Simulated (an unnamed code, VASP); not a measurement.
NaH in VASP and in the unnamed code

```xyz
2
Lattice="0.0000 2.5969 2.5969 2.5969 0.0000 2.5969 2.5969 2.5969 0.0000" Properties=species:S:1:pos:R:3 pbc="T T T"
Na    0.0000    0.0000    0.0000
H     1.2985    1.2985    1.2985
```

Alike in both runs: task single point; functional r2SCAN; k mesh 6 × 6 × 6; no spin polarisation.

```csv
,VASP,unnamed code
version,VASP 6.6.1,unnamed code
potentials or method,"VASP PAW PBE potentials, release 64 (Na_pv, H)",plane waves
plane-wave cutoff (eV),550,500
occupations,"methfessel-paxton of order 1, width 0.5 eV","cold, width 0.5 eV"
valence electrons in the cell,8,10
```

The unnamed code gave:

- gap on the k mesh at the Fermi level (eV): 4.07
- pressure (GPa): 0.0

Estimate VASP's values.

gap on the k mesh at the Fermi level (eV): 4.07; pressure (GPa): -0.2.

VASP's potentials were made for PBE, not for r2SCAN. VASP's potentials hold 8 valence electrons a cell and the unnamed code's 10, so a difference there can come from the potentials and not from the codes.

Time and hardware:

|  | VASP | unnamed code |
| --- | --- | --- |
| wall time | not given | 1.2 s |
| run on | 1 core | 4 threads |
| processor | Intel Xeon 8259CL | Arm Neoverse N1 |
| launch command | `mpirun -np 1 vasp_std > vasp.out` | `dft run input.yaml --threads 4 --pin off --max-ram 3686MiB --backend cpu --events-out ev --progress --plain --runs-dir out` |

Each run was timed once on a host shared with other jobs, which can slow it. A time includes anything else that the run computed. The unnamed code was a development build. These times show the scale of the cost.
